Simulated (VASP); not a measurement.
# BePd in VASP: further runs

The runs below take BePd through electric field gradients, with LDA.

Everything below comes from runs of VASP 6.6.1. Logs are shortened: lines on timing, memory, paths and dates and some standing lists are left out, and cuts for length are marked.

### Step 1. The cell of the first run

The structure is cubic, space group Pm-3m (No. 221). The conventional cell has a = 2.868 Å, b = 2.868 Å, c = 2.868 Å, α = 90.00°, β = 90.00°, γ = 90.00°. Be (site symmetry m-3m) has 8 Pd at 2.48 Å and 6 Be at 2.87 Å within 3.3 Å. Pd (site symmetry m-3m) has 8 Be at 2.48 Å and 6 Pd at 2.87 Å within 3.3 Å.

### Step 2. Electric field gradients, LDA (11.80 Å³/atom)

INCAR reads:

```
PREC = Accurate ; ENCUT = 520
EDIFF = 1E-8 ; ISMEAR = -1
SIGMA = 0.08 ; LREAL = F
LASPH = T ; NELM = 120
ALGO = Normal ; ISIF = 2
LWAVE = F ; LCHARG = F
GGA = CA ; LEFG = T
NBANDS = 13 ; GGA_COMPAT = F
```

KPOINTS reads:

```
Automatic mesh
0
Gamma
  12 12 12
```

POSCAR reads:

```
BePd
1.0
    2.8681708695      0.0000000000      0.0000000000
    0.0000000000      2.8681708695      0.0000000000
    0.0000000000      0.0000000000      2.8681708695
Be Pd
1 1
Direct
    0.0000000000      0.0000000000      0.0000000000
    0.5000000000      0.5000000000      0.5000000000
```

Potentials or basis: VASP PAW LDA potentials, release 64 (Be, Pd).

On the command line:

```sh
cat potpaw_LDA.64/Be/POTCAR potpaw_LDA.64/Pd/POTCAR > POTCAR
mpirun -np 1 vasp_std > vasp.out
```

OUTCAR:

```text
PREC = Accurate
   ENCUT = 520
   EDIFF = 1E-8
   ISMEAR = -1
   LREAL = F
   LASPH = T
   NELM = 120
   ISIF = 2
   GGA = CA

 ion  position               nearest neighbor table
   1  0.000  0.000  0.000-   2 2.48   2 2.48   2 2.48   2 2.48   2 2.48   2 2.48   2 2.48   2 2.48

   2  0.500  0.500  0.500-   1 2.48   1 2.48   1 2.48   1 2.48   1 2.48   1 2.48   1 2.48   1 2.48

  LATTYP: Found a simple cubic cell.
 ALAT       =     2.8681708695

  Lattice vectors:

 A1 = (   2.8681708695,   0.0000000000,   0.0000000000)
 A2 = (   0.0000000000,   2.8681708695,   0.0000000000)
 A3 = (   0.0000000000,   0.0000000000,   2.8681708695)

Analysis of symmetry for initial positions (statically):
=====================================================================
 Subroutine PRICEL returns:
 Original cell was already a primitive cell.

 Routine SETGRP: Setting up the symmetry group for a
 simple cubic supercell.

 Subroutine GETGRP returns: Found 48 space group operations
 (whereof 48 operations were pure point group operations)
 out of a pool of 48 trial point group operations.

The static configuration has the point symmetry O_h .

Analysis of symmetry for dynamics (positions and initial velocities):
=====================================================================
 Subroutine PRICEL returns:
 Original cell was already a primitive cell.

 Routine SETGRP: Setting up the symmetry group for a
 simple cubic supercell.

 Subroutine GETGRP returns: Found 48 space group operations
 (whereof 48 operations were pure point group operations)
 out of a pool of 48 trial point group operations.

The dynamic configuration has the point symmetry O_h .

 Subroutine INISYM returns: Found 48 space group operations
 (whereof 48 operations are pure point group operations),
 and found     1 'primitive' translations

----------------------------------------------------------------------------------------

                                     Primitive cell

  volume of cell :      23.5947

  direct lattice vectors                    reciprocal lattice vectors
     2.868170870  0.000000000  0.000000000     0.348654263  0.000000000  0.000000000
     0.000000000  2.868170870  0.000000000     0.000000000  0.348654263  0.000000000
     0.000000000  0.000000000  2.868170870     0.000000000  0.000000000  0.348654263

  length of vectors
     2.868170870  2.868170870  2.868170870     0.348654263  0.348654263  0.348654263

  position of ions in fractional coordinates (direct lattice)
     0.000000000  0.000000000  0.000000000
     0.500000000  0.500000000  0.500000000

  ion indices of the primitive-cell ions
   primitive index   ion index
                 1           1
                 2           2

----------------------------------------------------------------------------------------

 KPOINTS: Automatic mesh

Automatic generation of k-mesh.
 Grid dimensions read from file:
 generate k-points for:   12   12   12

 Generating k-lattice:

  Cartesian coordinates                     Fractional coordinates (reciprocal lattice)
     0.029054522  0.000000000  0.000000000     0.083333333  0.000000000  0.000000000
     0.000000000  0.029054522  0.000000000     0.000000000  0.083333333  0.000000000
     0.000000000  0.000000000  0.029054522     0.000000000  0.000000000  0.083333333

  Length of vectors
     0.029054522  0.029054522  0.029054522

  Shift w.r.t. Gamma in fractional coordinates (k-lattice)
     0.000000000  0.000000000  0.000000000

 Subroutine IBZKPT returns following result:
 ===========================================

 Found     84 irreducible k-points:

 Following reciprocal coordinates:
            Coordinates               Weight
  0.000000  0.000000  0.000000      1.000000
  0.083333  0.000000  0.000000      6.000000
  0.166667  0.000000  0.000000      6.000000
  0.250000  0.000000  0.000000      6.000000
  0.333333  0.000000  0.000000      6.000000
  0.416667  0.000000  0.000000      6.000000
[... 16 lines left out ...]
  0.333333  0.333333  0.000000     12.000000
  0.416667  0.333333  0.000000     24.000000
 [... further k-points ...]
   k-points           NKPTS =     84   k-points in BZ     NKDIM =     84   number of bands    NBANDS=     13
   number of dos      NEDOS =    301   number of ions     NIONS =      2
   total plane-waves  NPLWV =  13824
   dimension x,y,z NGX =    24 NGY =   24 NGZ =   24
   dimension x,y,z NGXF=    48 NGYF=   48 NGZF=   48
   ions per type =               1   1
   NGX,Y,Z   is equivalent  to a cutoff of  13.91, 13.91, 13.91 a.u.
   NGXF,Y,Z  is equivalent  to a cutoff of  27.82, 27.82, 27.82 a.u.
 SYSTEM =  unknown system
   PREC   = accura    normal or accurate (medium, high low for compatibility)
   ISTART =      0    job   : 0-new  1-cont  2-samecut
   ICHARG =      2    charge: 1-file 2-atom 10-const
   ISPIN  =      1    spin polarized calculation?
   LNONCOLLINEAR =      F non collinear calculations
   LSORBIT =      F    spin-orbit coupling
   LASPH  =      T    aspherical Exc in radial PAW
   ENCUT  =  520.0 eV  38.22 Ry    6.18 a.u.   5.33  5.33  5.33*2*pi/ulx,y,z
   NELM   =    120;   NELMIN=  2; NELMDL= -5     # of ELM steps
   EDIFF  = 0.1E-07   stopping-criterion for ELM
   LREAL  =      F    real-space projection
   EDIFFG = 0.1E-06   stopping-criterion for IOM
   NSW    =      0    number of steps for IOM
   IBRION =     -1    ionic relax: 0-MD 1-quasi-New 2-CG
   NFREE  =      0    steps in history (QN), initial steepest desc. (CG)
   ISIF   =      2    stress and relaxation
   ISYM   =      2    0-nonsym 1-usesym 2-fastsym
   POTIM  = 0.5000    time-step for ionic-motion
   TEBEG  =    0.0;   TEEND  =   0.0 temperature during run
   PSTRESS=    0.0 pullay stress
   NELECT =      12.0000    total number of electrons
   NUPDOWN=      -1.0000    fix difference up-down
   EMIN   =  10.00;   EMAX   =-10.00  energy-range for DOS
   EFERMI =   0.00;   METHOD = LEGACY
   ISMEAR =    -1;   SIGMA  =   0.08  broadening in eV -4-tet -1-fermi 0-gaus
   EFERMI_NEDOS =   21; number of points for ismear=-14 and -15
   IALGO  =     38    algorithm
   IMIX   =      4    mixing-type and parameters
     AMIX     =   0.40;   BMIX     =  1.00
     AMIX_MAG =   1.60;   BMIX_MAG =  1.00
  volume/ion in A,a.u.               =      11.80        79.61
  Fermi-wavevector in a.u.,A,eV,Ry     =   1.306763  2.469424 23.233717  1.707630
  Thomas-Fermi vector in A             =   2.437543
   LORBIT       =      0    0 simple, 1 ext, 2 COOP (PROOUT), +10 PAW based schemes
   GGA     = CA    functional components
   LHFCALC =     F    Hartree Fock is set to
   AEXX    =    0.0000 exact exchange contribution
   IVDW    =     0    specifies the selected vdW correction
   LEPSILON=     F    determine dielectric tensor
   LRPA    =     F    only Hartree local field effects (RPA)
 non-spin polarized calculation
  energy-cutoff  :      520.00
  volume of cell :       23.59
 maximum number of plane-waves:       655
 NGX is ok and might be reduce to    24

 number of electron      11.9999996 magnetization

 Free energy of the ion-electron system (eV)
  ---------------------------------------------------
  ext. energy  EPLUGINS =         0.00000000
  ---------------------------------------------------
  free energy    TOTEN  =       -11.84004730 eV

  energy without entropy =      -11.82203934  energy(sigma->0) =      -11.83104332

 E-fermi :   8.8546     XC(G=0): -12.2840

 val. band max:        8.8063873250   @ k =   0.5000   0.4167   0.1667
 cond. band min:       8.8752020135   @ k =   0.5000   0.1667   0.1667
 fundamental gap:      0.0688146884
 Fermi energy:         8.8545751777

 k-point     1 :       0.0000    0.0000    0.0000
  band No.  band energies     occupation
      1      -0.3412      2.00000
      2       3.6669      2.00000
      3       3.6669      2.00000
      4       6.6524      2.00000
      5       6.6524      2.00000
      6       6.6524      2.00000
      7      14.0613      0.00000
      8      14.0613      0.00000
      9      14.0613      0.00000
     10      22.8181      0.00000
     11      22.8181      0.00000
     12      24.5936      0.00000
     13      31.9453      0.00000

 k-point     2 :       0.0833    0.0000    0.0000
  band No.  band energies     occupation
      1      -0.2134      2.00000
      2       3.6946      2.00000
      3       3.7300      2.00000
      4       6.5323      2.00000
      5       6.5323      2.00000
      6       6.6609      2.00000
      7      13.5677      0.00000
      8      14.2976      0.00000
      9      14.2976      0.00000
     10      22.6295      0.00000
     11      23.2570      0.00000
     12      24.7126      0.00000
     13      31.2974      0.00000

 k-point     3 :       0.1667    0.0000    0.0000
  band No.  band energies     occupation
      1       0.1545      2.00000
      2       3.7715      2.00000
      3       3.9041      2.00000
      4       6.2295      2.00000
      5       6.2295      2.00000
      6       6.6841      2.00000
      7      12.4170      0.00000
      8      14.9489      0.00000
      9      14.9489      0.00000
     10      22.1311      0.00000
     11      23.7275      0.00000
     12      25.4706      0.00000
     13      29.3028      0.00000
[... 305 lines left out ...]
 k-point    23 :       0.3333    0.3333    0.0000
  band No.  band energies     occupation
      1       2.6305      2.00000
      2       3.7750      2.00000
      3       5.4038      2.00000
      4       5.6408      2.00000
      5       5.7635      2.00000
      6       5.9505      2.00000
      7       9.8446      0.00001
      8      14.1135      0.00000
      9      17.5620      0.00000
     10      17.6470      0.00000
     11      23.9934      0.00000
     12      25.6086      0.00000
     13      26.8173      0.00000

 k-point    24 :       0.4167    0.3333    0.0000
  band No.  band energies     occupation
      1       2.7647      2.00000
      2       3.8308      2.00000
      3       5.5359      2.00000
      4       5.6563      2.00000
      5       5.9489      2.00000
      6       6.3515      2.00000
      7       9.0548      0.15133
      8      14.4743      0.00000
      9      16.3747      0.00000
     10      17.6168      0.00000
     11      23.8767      0.00000
     12      25.2176      0.00000
     13      27.1503      0.00000

 [... further k-points ...]
[... 5 lines left out ...]
  --------------------------------------------------------------------------------------
  -------------------------------------------------------------------------------------
  Total       -2.3484945     -2.3484945     -2.3484945      0.0000000      0.0000000      0.0000000
  in kB     -159.4722325   -159.4722325   -159.4722325      0.0000000      0.0000000      0.0000000
  external PRESSURE =    -159.4722325 kB  Pullay stress =       0.0000000 kB

 VOLUME and BASIS-vectors are now :
 -----------------------------------------------------------------------------
  energy-cutoff  :      520.00
  volume of cell :       23.59
      direct lattice vectors                 reciprocal lattice vectors
     2.868170870  0.000000000  0.000000000     0.348654263  0.000000000  0.000000000
     0.000000000  2.868170870  0.000000000     0.000000000  0.348654263  0.000000000
     0.000000000  0.000000000  2.868170870     0.000000000  0.000000000  0.348654263

 POSITION                                       TOTAL-FORCE (eV/Angst)
 -----------------------------------------------------------------------------------
      0.00000      0.00000      0.00000         0.000000      0.000000      0.000000
      1.43409      1.43409      1.43409         0.000000      0.000000      0.000000
 -----------------------------------------------------------------------------------
    total drift:                                0.000000     -0.000000     -0.000000

  FREE ENERGIE OF THE ION-ELECTRON SYSTEM (eV)
  ---------------------------------------------------
  free  energy   TOTEN  =       -11.8400472994 eV

  energy  without entropy=      -11.8220393384  energy(sigma->0) =      -11.83104332

 Electric field gradients (V/A^2)
---------------------------------------------------------------------
 ion       V_xx      V_yy      V_zz      V_xy      V_xz      V_yz
---------------------------------------------------------------------
   1      -0.000    -0.000     0.000    -0.000    -0.000     0.000
   2      -0.000    -0.000     0.000    -0.000    -0.000    -0.000
---------------------------------------------------------------------

 Electric field gradients after diagonalization (V/A^2)
 (convention: |V_zz| > |V_xx| > |V_yy|)
----------------------------------------------------------------------
 ion       V_xx      V_yy      V_zz     asymmetry (V_yy - V_xx)/ V_zz
----------------------------------------------------------------------
   1      -0.000    -0.000     0.000       0.225
   2      -0.000    -0.000     0.000       0.129
----------------------------------------------------------------------

           NMR quadrupolar parameters

 Cq : quadrupolar parameter    Cq=e*Q*V_zz/h
 eta: asymmetry parameters     (V_yy - V_xx)/ V_zz
 Q  : nuclear electric quadrupole moment in mb (millibarn)
----------------------------------------------------------------------
 ion       Cq(MHz)       eta       Q (mb)
----------------------------------------------------------------------
   1       0.000       0.225       1.000
   2       0.000       0.129       1.000
----------------------------------------------------------------------
```

Run time: 25 s. Hardware: 1 thread of Intel Xeon 8481C, shared host; peak memory 0.14 GiB.

Results:

| Property | Result |
| --- | --- |
| Free energy | -11.8400 eV |
| Pressure | -15.9 GPa |
| Band gap on the k mesh | zero (bands 6 and 7 overlap by 5.79 eV) |
| Largest electric field gradient by atom | under 0.05 V/Å² on every atom |

Caveat: the cell stands under tension.

### Step 3. Electric field gradients, LDA (equal xy, yz and zx shear strains of +1 %)

INCAR reads:

```
SYSTEM = BePd
PREC = Accurate
ENCUT = 520
EDIFF = 1E-8
ISMEAR = -1
SIGMA = 0.08
LREAL = .False.
LASPH = .True.
NELM = 120
ALGO = Normal
ISIF = 2
LWAVE = .False.
LCHARG = .False.
LEFG = .True.
NBANDS = 13
GGA_COMPAT = .False.
```

KPOINTS reads:

```
Automatic mesh
0
Gamma
  12 12 12
  0 0 0
```

POSCAR reads:

```
BePd
1.0
    2.8130000000      0.0140650000      0.0140650000
    0.0140650000      2.8130000000      0.0140650000
    0.0140650000      0.0140650000      2.8130000000
Be Pd
1 1
Direct
    0.0000000000      0.0000000000      0.0000000000
    0.5000000000      0.5000000000      0.5000000000
```

Potentials or basis: VASP PAW LDA potentials, release 64 (Be, Pd).

On the command line:

```sh
cat potpaw_LDA.64/Be/POTCAR potpaw_LDA.64/Pd/POTCAR > POTCAR
mpirun -np 1 vasp_std > vasp.out
```

OUTCAR:

```text
SYSTEM = BePd
   PREC = Accurate
   ENCUT = 520
   EDIFF = 1E-8
   ISMEAR = -1
   LREAL = .False.
   LASPH = .True.
   NELM = 120
   ISIF = 2

 ion  position               nearest neighbor table
   1  0.000  0.000  0.000-   2 2.43   2 2.43   2 2.43   2 2.43   2 2.43   2 2.43   2 2.46   2 2.46

   2  0.500  0.500  0.500-   1 2.43   1 2.43   1 2.43   1 2.43   1 2.43   1 2.43   1 2.46   1 2.46

  LATTYP: Found a trigonal (rhomboedric) cell.
 ALAT       =     2.8130703241
 COS(alpha) =     0.0100244988

  Lattice vectors:

 A1 = (   2.8130000000,   0.0140650000,   0.0140650000)
 A2 = (   0.0140650000,   2.8130000000,   0.0140650000)
 A3 = (   0.0140650000,   0.0140650000,   2.8130000000)

Analysis of symmetry for initial positions (statically):
=====================================================================
 Subroutine PRICEL returns:
 Original cell was already a primitive cell.

 Routine SETGRP: Setting up the symmetry group for a
 trigonal (rhombohedral) supercell.

 Subroutine GETGRP returns: Found 12 space group operations
 (whereof 12 operations were pure point group operations)
[... 574 lines left out ...]
     0.014065000  0.014065000  2.813000000    -0.001768707 -0.001768707  0.355510044

 POSITION                                       TOTAL-FORCE (eV/Angst)
 -----------------------------------------------------------------------------------
      0.00000      0.00000      0.00000        -0.000000     -0.000000      0.000000
      1.42057      1.42057      1.42057         0.000000      0.000000     -0.000000
 -----------------------------------------------------------------------------------
    total drift:                                0.000000     -0.000000     -0.000000

  FREE ENERGIE OF THE ION-ELECTRON SYSTEM (eV)
  ---------------------------------------------------
  free  energy   TOTEN  =       -11.9375713847 eV

  energy  without entropy=      -11.9201735470  energy(sigma->0) =      -11.92887247

 Electric field gradients (V/A^2)
---------------------------------------------------------------------
 ion       V_xx      V_yy      V_zz      V_xy      V_xz      V_yz
---------------------------------------------------------------------
   1      -0.000    -0.000     0.000     0.119     0.119     0.119
   2      -0.000    -0.000    -0.000    -1.184    -1.184    -1.184
---------------------------------------------------------------------

 Electric field gradients after diagonalization (V/A^2)
 (convention: |V_zz| > |V_xx| > |V_yy|)
----------------------------------------------------------------------
 ion       V_xx      V_yy      V_zz     asymmetry (V_yy - V_xx)/ V_zz
----------------------------------------------------------------------
   1      -0.119    -0.119     0.237       0.000
   2       1.184     1.184    -2.368       0.000
----------------------------------------------------------------------

           NMR quadrupolar parameters

 Cq : quadrupolar parameter    Cq=e*Q*V_zz/h
 eta: asymmetry parameters     (V_yy - V_xx)/ V_zz
 Q  : nuclear electric quadrupole moment in mb (millibarn)
----------------------------------------------------------------------
 ion       Cq(MHz)       eta       Q (mb)
----------------------------------------------------------------------
   1       0.001       0.000       1.000
   2      -0.006       0.000       1.000
----------------------------------------------------------------------
```

OSZICAR:

```text
N       E                     dE             d eps       ncg     rms          rms(c)
DAV:   1     0.460498921951E+02    0.46050E+02   -0.63785E+03  4962   0.885E+02
DAV:   2    -0.118817811471E+02   -0.57932E+02   -0.53966E+02  5859   0.181E+02
DAV:   3    -0.128860285859E+02   -0.10042E+01   -0.10021E+01  5989   0.245E+01
DAV:   4    -0.128904611903E+02   -0.44326E-02   -0.44323E-02  5879   0.177E+00
DAV:   5    -0.128905196866E+02   -0.58496E-04   -0.58497E-04  6075   0.214E-01    0.101E+01
DAV:   6    -0.120724220637E+02    0.81810E+00   -0.75888E+00  5659   0.203E+01    0.331E+00
DAV:   7    -0.119562189779E+02    0.11620E+00   -0.60643E-01  5544   0.631E+00    0.178E+00
DAV:   8    -0.119390644893E+02    0.17154E-01   -0.59269E-03  5774   0.522E-01    0.485E-01
DAV:   9    -0.119375607541E+02    0.15037E-02   -0.72810E-04  6220   0.146E-01    0.269E-02
DAV:  10    -0.119375727205E+02   -0.11966E-04   -0.12128E-05  6004   0.292E-02    0.171E-02
DAV:  11    -0.119375714003E+02    0.13203E-05   -0.10247E-06  6158   0.638E-03    0.950E-04
DAV:  12    -0.119375713857E+02    0.14603E-07   -0.33951E-08  6078   0.135E-03    0.934E-04
DAV:  13    -0.119375713847E+02    0.98191E-09   -0.29562E-09  3352   0.384E-04
   1 F= -.11937571E+02 E0= -.11928872E+02  d E =-.173978E-01
```

stdout:

```text
POSCAR found type information on POSCAR BePd
 POSCAR found :  2 types and       2 ions
 scaLAPACK will be used
 LDA part: xc-table for (Slater(with rela. corr.)+CA(PZ))
 , standard interpolation
 POSCAR, INCAR and KPOINTS ok, starting setup
 FFT: planning ... GRIDC
 FFT: planning ... GRID_SOFT
 FFT: planning ... GRID
 WAVECAR not read
 entering main loop
ion   1

ion   2
```

It took 33 s on 1 thread of Intel Xeon (Emerald Rapids), shared host; peak memory 0.18 GiB.

Results:

- Free energy: -11.9376 eV
- Pressure: -7.3 GPa
- Band gap on the k mesh: zero (bands 6 and 7 overlap by 6.03 eV)
- Largest electric field gradient by atom: Be +0.2; Pd -2.4 V/Å²

Electric field gradients, principal values (V/Å²):
| atom | least | middle | greatest (by size) |
| --- | --- | --- | --- |
| 1 Be | -0.119 | -0.119 | 0.237 |
| 2 Pd | 1.184 | 1.184 | -2.368 |

Caveat: the cell differs from its parent crystal (equal xy, yz and zx shear strains of +1 %); the cell stands under tension; without QUAD_EFG the Cq values of the log hold for a quadrupole moment of 1 mb, not for the nuclei.

(Continued in part 2 of 2.)

The gap in the log of VASP goes by the Fermi energy; the results here count the filled bands.